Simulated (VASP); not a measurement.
# SnSe (I-4m2) in VASP: a series of runs

The runs below take SnSe through single point, with PBE, r2SCAN, HSE06.

Program: VASP 6.6.1. These are calculated values, not measurements. Logs are shortened: lines on timing, memory, paths and dates and some standing lists are left out, and cuts for length are marked.

## Step 1: The cell of the first run

The structure is tetragonal, space group I-4m2 (No. 119). Conventional cell: a = 5.007 Å, b = 5.007 Å, c = 6.728 Å, α = 90.00°, β = 90.00°, γ = 90.00°. Sn (site symmetry -4m2) has 4 Se at 3.02 Å within 4.0 Å. Within 4.0 Å of Se (site symmetry -4m2) lie 4 Sn at 3.02 Å.

## Step 2: Single point, PBE (biaxial xy strain +5.2%)

Input file INCAR:

```
SYSTEM = SnSe
PREC     = Accurate       ! precision mode
ENCUT    = 520            ! plane-wave cutoff, eV
EDIFF    = 1E-6           ! SCF threshold, eV
ISMEAR   = -1             ! smearing method
SIGMA    = 0.02           ! smearing width, eV
LREAL    = .False.        ! projectors in reciprocal space
LASPH    = .True.         ! aspherical terms in the spheres
NELM     = 60             ! most SCF steps
ALGO     = Normal         ! electronic algorithm
ISIF     = 2              ! what is computed and relaxed
LWAVE    = .False.        ! write WAVECAR
LCHARG   = .False.        ! write CHGCAR
GGA      = PE             ! functional
NBANDS   = 17             ! bands
```

Input file KPOINTS:

```
Automatic mesh
0
Gamma
  6 6 6
  0 0 0
```

Input file POSCAR:

```
SnSe
1.0
    0.0000000000      3.5405936289      3.3639844455
    3.5405936289      0.0000000000      3.3639844455
    3.5405936289      3.5405936289      0.0000000000
Sn Se
1 1
Direct
    0.0000000000      0.0000000000      0.0000000000
    0.2500000000      0.2500000000      0.2500000000
```

Potentials or basis: VASP PAW PBE potentials, release 64 (Sn_d, Se).

On the command line:

```bash
> cat potpaw_PBE.64/Sn_d/POTCAR potpaw_PBE.64/Se/POTCAR > POTCAR
> mpirun -np 1 vasp_std > vasp.out
```

OUTCAR:

```text
SYSTEM = SnSe
   PREC = Accurate
   ENCUT = 520
   EDIFF = 1E-6
   ISMEAR = -1
   LREAL = .False.
   LASPH = .True.
   NELM = 60
   ISIF = 2
   GGA = PE

 ion  position               nearest neighbor table
   1  0.000  0.000  0.000-   2 3.02   2 3.02   2 3.02   2 3.02
   2  0.250  0.250  0.250-   1 3.02   1 3.02   1 3.02   1 3.02

  LATTYP: Found a body centered tetragonal cell.
 ALAT       =     5.0071555288
 C/A-ratio  =     1.3436708431

  Lattice vectors:

 A1 = (   0.0000000000,  -3.5405936289,  -3.3639844455)
 A2 = (   0.0000000000,   3.5405936289,  -3.3639844455)
 A3 = (   3.5405936289,   0.0000000000,   3.3639844455)

Analysis of symmetry for initial positions (statically):
=====================================================================
 Subroutine PRICEL returns:
 Original cell was already a primitive cell.

 Routine SETGRP: Setting up the symmetry group for a
 body centered tetragonal supercell.

 Subroutine GETGRP returns: Found  8 space group operations
 (whereof  8 operations were pure point group operations)
 out of a pool of 16 trial point group operations.

The static configuration has the point symmetry D_2d.

Analysis of symmetry for dynamics (positions and initial velocities):
=====================================================================
 Subroutine PRICEL returns:
 Original cell was already a primitive cell.

 Routine SETGRP: Setting up the symmetry group for a
 body centered tetragonal supercell.

 Subroutine GETGRP returns: Found  8 space group operations
 (whereof  8 operations were pure point group operations)
 out of a pool of 16 trial point group operations.

The dynamic configuration has the point symmetry D_2d.

 Subroutine INISYM returns: Found  8 space group operations
 (whereof  8 operations are pure point group operations),
 and found     1 'primitive' translations

----------------------------------------------------------------------------------------

                                     Primitive cell

  volume of cell :      84.3405

  direct lattice vectors                    reciprocal lattice vectors
     0.000000000  3.540593629  3.363984445    -0.141219257  0.141219257  0.148633268
     3.540593629  0.000000000  3.363984445     0.141219257 -0.141219257  0.148633268
     3.540593629  3.540593629  0.000000000     0.141219257  0.141219257 -0.148633268

  length of vectors
     4.883870862  4.883870862  5.007155529     0.248953018  0.248953018  0.248953018

  position of ions in fractional coordinates (direct lattice)
     0.000000000  0.000000000  0.000000000
     0.250000000  0.250000000  0.250000000

  ion indices of the primitive-cell ions
   primitive index   ion index
                 1           1
                 2           2

----------------------------------------------------------------------------------------

 KPOINTS: Automatic mesh

Automatic generation of k-mesh.
 Grid dimensions read from file:
 generate k-points for:    6    6    6

 Generating k-lattice:

  Cartesian coordinates                     Fractional coordinates (reciprocal lattice)
    -0.023536543  0.023536543  0.024772211     0.166666667  0.000000000  0.000000000
     0.023536543 -0.023536543  0.024772211     0.000000000  0.166666667  0.000000000
     0.023536543  0.023536543 -0.024772211     0.000000000  0.000000000  0.166666667

  Length of vectors
     0.041492170  0.041492170  0.041492170

  Shift w.r.t. Gamma in fractional coordinates (k-lattice)
     0.000000000  0.000000000  0.000000000

 Subroutine IBZKPT returns following result:
 ===========================================

 Found     30 irreducible k-points:

 Following reciprocal coordinates:
            Coordinates               Weight
  0.000000  0.000000  0.000000      1.000000
  0.166667 -0.000000  0.000000      8.000000
  0.333333 -0.000000  0.000000      8.000000
  0.500000 -0.000000  0.000000      4.000000
  0.166667  0.166667  0.000000      2.000000
  0.333333  0.166667  0.000000      8.000000
[... 16 lines left out ...]
  0.333333  0.000000  0.333333      4.000000
  0.500000 -0.000000  0.333333     16.000000
 [... further k-points ...]
   k-points           NKPTS =     30   k-points in BZ     NKDIM =     30   number of bands    NBANDS=     17
   number of dos      NEDOS =    301   number of ions     NIONS =      2
   total plane-waves  NPLWV =  51840
   dimension x,y,z NGX =    36 NGY =   36 NGZ =   40
   dimension x,y,z NGXF=    72 NGYF=   72 NGZF=   80
   ions per type =               1   1
   NGX,Y,Z   is equivalent  to a cutoff of  12.25, 12.25, 13.28 a.u.
   NGXF,Y,Z  is equivalent  to a cutoff of  24.51, 24.51, 26.56 a.u.
 SYSTEM =  SnSe
   PREC   = accura    normal or accurate (medium, high low for compatibility)
   ISTART =      0    job   : 0-new  1-cont  2-samecut
   ICHARG =      2    charge: 1-file 2-atom 10-const
   ISPIN  =      1    spin polarized calculation?
   LNONCOLLINEAR =      F non collinear calculations
   LSORBIT =      F    spin-orbit coupling
   LASPH  =      T    aspherical Exc in radial PAW
   ENCUT  =  520.0 eV  38.22 Ry    6.18 a.u.   9.08  9.08  9.31*2*pi/ulx,y,z
   NELM   =     60;   NELMIN=  2; NELMDL= -5     # of ELM steps
   EDIFF  = 0.1E-05   stopping-criterion for ELM
   LREAL  =      F    real-space projection
   EDIFFG = 0.1E-04   stopping-criterion for IOM
   NSW    =      0    number of steps for IOM
   IBRION =     -1    ionic relax: 0-MD 1-quasi-New 2-CG
   NFREE  =      0    steps in history (QN), initial steepest desc. (CG)
   ISIF   =      2    stress and relaxation
   ISYM   =      2    0-nonsym 1-usesym 2-fastsym
   POTIM  = 0.5000    time-step for ionic-motion
   TEBEG  =    0.0;   TEEND  =   0.0 temperature during run
   PSTRESS=    0.0 pullay stress
   NELECT =      20.0000    total number of electrons
   NUPDOWN=      -1.0000    fix difference up-down
   EMIN   =  10.00;   EMAX   =-10.00  energy-range for DOS
   EFERMI =   0.00;   METHOD = LEGACY
   ISMEAR =    -1;   SIGMA  =   0.02  broadening in eV -4-tet -1-fermi 0-gaus
   EFERMI_NEDOS =   21; number of points for ismear=-14 and -15
   IALGO  =     38    algorithm
   IMIX   =      4    mixing-type and parameters
     AMIX     =   0.40;   BMIX     =  1.00
     AMIX_MAG =   1.60;   BMIX_MAG =  1.00
  volume/ion in A,a.u.               =      42.17       284.58
  Fermi-wavevector in a.u.,A,eV,Ry     =   1.013303  1.914866 13.970238  1.026784
  Thomas-Fermi vector in A             =   2.146464
   LORBIT       =      0    0 simple, 1 ext, 2 COOP (PROOUT), +10 PAW based schemes
   GGA     = PE    functional components
   LHFCALC =     F    Hartree Fock is set to
   AEXX    =    0.0000 exact exchange contribution
   IVDW    =     0    specifies the selected vdW correction
   LEPSILON=     F    determine dielectric tensor
   LRPA    =     F    only Hartree local field effects (RPA)
 non-spin polarized calculation
  energy-cutoff  :      520.00
  volume of cell :       84.34
 maximum number of plane-waves:      2289
   NGX = 19   NGY = 19   NGZ = 19

 number of electron      20.0000002 magnetization

 Free energy of the ion-electron system (eV)
  ---------------------------------------------------
  ext. energy  EPLUGINS =         0.00000000
  ---------------------------------------------------
  free energy    TOTEN  =        -7.70799812 eV

  energy without entropy =       -7.70799169  energy(sigma->0) =       -7.70799490

 E-fermi :   2.1810     XC(G=0):  -7.4196

 val. band max:        2.0303032161   @ k =  -0.3333   0.1667   0.5000
 cond. band min:       2.3038589096   @ k =   0.5000   0.5000   0.0000
 fundamental gap:      0.2735556936
 Fermi energy:         2.1809862711

 k-point     1 :       0.0000    0.0000    0.0000
  band No.  band energies     occupation
      1     -19.6297      2.00000
      2     -19.6297      2.00000
      3     -19.6257      2.00000
      4     -19.6219      2.00000
      5     -19.6171      2.00000
      6     -10.5759      2.00000
[... 9 lines left out ...]
     16       9.8511      0.00000
     17      10.4907      0.00000

 k-point     2 :       0.1667   -0.0000    0.0000
  band No.  band energies     occupation
      1     -19.6297      2.00000
      2     -19.6292      2.00000
      3     -19.6258      2.00000
      4     -19.6218      2.00000
      5     -19.6170      2.00000
      6     -10.4957      2.00000
[... 9 lines left out ...]
     16       9.1683      0.00000
     17      10.2413      0.00000

 k-point     3 :       0.3333   -0.0000    0.0000
  band No.  band energies     occupation
      1     -19.6300      2.00000
      2     -19.6282      2.00000
      3     -19.6260      2.00000
      4     -19.6214      2.00000
      5     -19.6167      2.00000
      6     -10.3210      2.00000
[... 9 lines left out ...]
     16       9.2116      0.00000
     17      10.2713      0.00000

 k-point     4 :       0.5000   -0.0000    0.0000
  band No.  band energies     occupation
      1     -19.6302      2.00000
      2     -19.6278      2.00000
      3     -19.6261      2.00000
      4     -19.6210      2.00000
      5     -19.6165      2.00000
      6     -10.2250      2.00000
[... 9 lines left out ...]
     16       9.8887      0.00000
     17       9.9044      0.00000

 k-point     5 :       0.1667    0.1667    0.0000
  band No.  band energies     occupation
      1     -19.6287      2.00000
      2     -19.6287      2.00000
      3     -19.6261      2.00000
      4     -19.6232      2.00000
      5     -19.6167      2.00000
      6     -10.4642      2.00000
[... 9 lines left out ...]
     16       9.6046      0.00000
     17      11.1961      0.00000

 k-point     6 :       0.3333    0.1667    0.0000
  band No.  band energies     occupation
      1     -19.6285      2.00000
      2     -19.6277      2.00000
      3     -19.6263      2.00000
      4     -19.6235      2.00000
      5     -19.6164      2.00000
      6     -10.3166      2.00000
[... 9 lines left out ...]
     16       9.8397      0.00000
     17      11.0714      0.00000

 k-point     7 :       0.5000    0.1667    0.0000
  band No.  band energies     occupation
      1     -19.6294      2.00000
      2     -19.6272      2.00000
      3     -19.6263      2.00000
      4     -19.6222      2.00000
      5     -19.6163      2.00000
      6     -10.1912      2.00000
[... 9 lines left out ...]
     16      10.0086      0.00000
     17      10.4484      0.00000

 k-point     8 :      -0.3333    0.1667    0.0000
  band No.  band energies     occupation
      1     -19.6302      2.00000
      2     -19.6276      2.00000
      3     -19.6261      2.00000
      4     -19.6211      2.00000
      5     -19.6167      2.00000
      6     -10.2290      2.00000
[... 9 lines left out ...]
     16       9.3370      0.00000
     17      10.7286      0.00000
[... 203 lines left out ...]
      1     -19.6290      2.00000
      2     -19.6269      2.00000
      3     -19.6261      2.00000
      4     -19.6234      2.00000
      5     -19.6162      2.00000
      6     -10.1904      2.00000
[... 9 lines left out ...]
     16      10.2767      0.00000
     17      11.4692      0.00000

 k-point    20 :      -0.3333    0.3333    0.1667
  band No.  band energies     occupation
      1     -19.6305      2.00000
      2     -19.6264      2.00000
      3     -19.6259      2.00000
      4     -19.6219      2.00000
      5     -19.6164      2.00000
      6     -10.1287      2.00000
[... 9 lines left out ...]
     16      10.1153      0.00000
     17      11.4445      0.00000

 k-point    21 :      -0.1667    0.3333    0.1667
  band No.  band energies     occupation
      1     -19.6316      2.00000
      2     -19.6266      2.00000
      3     -19.6258      2.00000
      4     -19.6206      2.00000
      5     -19.6168      2.00000
      6     -10.2013      2.00000
[... 9 lines left out ...]
     16      10.1471      0.00000
     17      11.5229      0.00000

 k-point    22 :      -0.3333    0.5000    0.1667
  band No.  band energies     occupation
      1     -19.6289      2.00000
      2     -19.6267      2.00000
      3     -19.6255      2.00000
      4     -19.6239      2.00000
      5     -19.6159      2.00000
      6     -10.0886      2.00000
[... 9 lines left out ...]
     16      10.8450      0.00000
     17      10.9990      0.00000

 k-point    23 :       0.3333    0.0000    0.3333
  band No.  band energies     occupation
      1     -19.6330      2.00000
      2     -19.6264      2.00000
      3     -19.6255      2.00000
      4     -19.6197      2.00000
      5     -19.6171      2.00000
      6     -10.2392      2.00000
[... 9 lines left out ...]
     16      10.8559      0.00000
     17      12.1283      0.00000

 k-point    24 :       0.5000   -0.0000    0.3333
  band No.  band energies     occupation
      1     -19.6330      2.00000
      2     -19.6261      2.00000
      3     -19.6255      2.00000
      4     -19.6195      2.00000
      5     -19.6170      2.00000
      6     -10.1400      2.00000
[... 9 lines left out ...]
     16      10.6149      0.00000
     17      11.9221      0.00000

 [... further k-points ...]
[... 5 lines left out ...]
  --------------------------------------------------------------------------------------
  -------------------------------------------------------------------------------------
  Total       -1.1845836     -1.1845836     -1.0207445      0.0000000      0.0000000      0.0000000
  in kB      -22.5029870    -22.5029870    -19.3906102      0.0000000      0.0000000      0.0000000
  external PRESSURE =     -21.4655280 kB  Pullay stress =       0.0000000 kB

 VOLUME and BASIS-vectors are now :
 -----------------------------------------------------------------------------
  energy-cutoff  :      520.00
  volume of cell :       84.34
      direct lattice vectors                 reciprocal lattice vectors
     0.000000000  3.540593629  3.363984445    -0.141219257  0.141219257  0.148633268
     3.540593629  0.000000000  3.363984445     0.141219257 -0.141219257  0.148633268
     3.540593629  3.540593629  0.000000000     0.141219257  0.141219257 -0.148633268

 POSITION                                       TOTAL-FORCE (eV/Angst)
 -----------------------------------------------------------------------------------
      0.00000      0.00000      0.00000        -0.000000     -0.000000     -0.000000
      1.77030      1.77030      1.68199         0.000000      0.000000      0.000000
 -----------------------------------------------------------------------------------
    total drift:                               -0.000002     -0.000002     -0.000000

  FREE ENERGIE OF THE ION-ELECTRON SYSTEM (eV)
  ---------------------------------------------------
  free  energy   TOTEN  =        -7.7079981194 eV

  energy  without entropy=       -7.7079916890  energy(sigma->0) =       -7.70799490
```

It took 32 s on 1 thread of Intel Xeon Platinum 8488C (Sapphire Rapids), shared host; peak memory 0.23 GiB.

Results:

```yaml
Free_energy: -7.7080 eV
Pressure: -2.1 GPa
Band_gap_on_the_k_mesh: 0.27 eV (least direct gap 0.77 eV)
```

Caveat: the cell differs from its parent crystal (biaxial xy strain +5.2%); the structure was generated, so it needn't be the stable form of SnSe; semilocal functionals underestimate gaps, and a narrow one can read as zero; spin-orbit coupling is left out, which moves the levels of the heavy elements. A k mesh can miss the band edges.

## Step 3: Single point, r2SCAN (biaxial xy strain +5.2%)

POSCAR is that of step 2.

Input file INCAR.step1:

```
SYSTEM = SnSe
ALGO = Normal ; EDIFF = 1E-4
ENCUT = 520 ; GGA = PE
ISMEAR = 0 ; LASPH = .True.
LCHARG = .False. ; LREAL = .False.
LWAVE = .True. ; NBANDS = 17
NELM = 60 ; PREC = Accurate
SIGMA = 0.01
```

Input file INCAR.step2:

```
SYSTEM = SnSe
ALGO = Normal ; EDIFF = 1E-7
ENCUT = 520 ; ISIF = 2
ISMEAR = 0 ; ISTART = 1
LASPH = .True. ; LCHARG = .True.
LELF = .True. ; LMIXTAU = .True.
LREAL = .False. ; LVHAR = .True.
LWAVE = .False. ; METAGGA = R2SCAN
NBANDS = 17 ; NELM = 60
PREC = Accurate ; SIGMA = 0.01
```

Input file KPOINTS:

```
k-points
0
Gamma
  6 6 6
  0 0 0
```

Potentials or basis: VASP PAW PBE potentials, release 64 (Sn_d, Se).

On the command line:

```bash
> cat potpaw_PBE.64/Sn_d/POTCAR potpaw_PBE.64/Se/POTCAR > POTCAR
> cp INCAR.step1 INCAR
> mpirun -np 1 vasp_std > vasp.out
> cp INCAR.step2 INCAR
> mpirun -np 1 vasp_std > vasp.out
```

OUTCAR:

```text
SYSTEM = SnSe
   EDIFF = 1E-7
   ENCUT = 520
   ISIF = 2
   ISMEAR = 0
   ISTART = 1
   LASPH = .True.
   LREAL = .False.
   METAGGA = R2SCAN
   NELM = 60
   PREC = Accurate

 ion  position               nearest neighbor table
   1  0.000  0.000  0.000-   2 3.02   2 3.02   2 3.02   2 3.02
   2  0.250  0.250  0.250-   1 3.02   1 3.02   1 3.02   1 3.02

  LATTYP: Found a body centered tetragonal cell.
 ALAT       =     5.0071555288
 C/A-ratio  =     1.3436708431

  Lattice vectors:

[... 192 lines left out ...]
      6     -11.3030      2.00000
[... 457 lines left out ...]
      4     -20.4781      2.00000
      5     -20.4718      2.00000
      6     -10.8357      2.00000
[... 9 lines left out ...]
     16      10.8930      0.00000
     17      12.2741      0.00000

 [... further k-points ...]
[... 5 lines left out ...]
  --------------------------------------------------------------------------------------
  -------------------------------------------------------------------------------------
  Total       -1.5734744     -1.5734744     -1.4244504      0.0000000      0.0000000      0.0000000
  in kB      -29.8905646    -29.8905646    -27.0596245      0.0000000      0.0000000      0.0000000
  external PRESSURE =     -28.9469179 kB  Pullay stress =       0.0000000 kB

 VOLUME and BASIS-vectors are now :
 -----------------------------------------------------------------------------
  energy-cutoff  :      520.00
  volume of cell :       84.34
      direct lattice vectors                 reciprocal lattice vectors
     0.000000000  3.540593629  3.363984445    -0.141219257  0.141219257  0.148633268
     3.540593629  0.000000000  3.363984445     0.141219257 -0.141219257  0.148633268
     3.540593629  3.540593629  0.000000000     0.141219257  0.141219257 -0.148633268

 POSITION                                       TOTAL-FORCE (eV/Angst)
 -----------------------------------------------------------------------------------
      0.00000      0.00000      0.00000         0.000000      0.000000      0.000000
      1.77030      1.77030      1.68199        -0.000000     -0.000000      0.000000
 -----------------------------------------------------------------------------------
    total drift:                                0.000021      0.000021      0.000069

  FREE ENERGIE OF THE ION-ELECTRON SYSTEM (eV)
  ---------------------------------------------------
  free  energy   TOTEN  =       -39.2091412415 eV

  energy  without entropy=      -39.2091412415  energy(sigma->0) =      -39.20914124
```

Wall time 2.1 min (1 thread of Intel Xeon Platinum 8488C (Sapphire Rapids), shared host); peak memory 0.25 GiB.

What came out:

```
Free energy            : -39.2091 eV
Pressure               : -2.9 GPa
Band gap on the k mesh : 0.35 eV (least direct gap 0.88 eV)
```

Caveat: the cell differs from its parent crystal (biaxial xy strain +5.2%); the structure was generated, so it needn't be the stable form of SnSe; semilocal functionals underestimate gaps, and a narrow one can read as zero; the PAW data sets were made with another functional, which shifts forces and pressure a little; spin-orbit coupling is left out, which moves the levels of the heavy elements.

(Continued in part 2 of 2.)
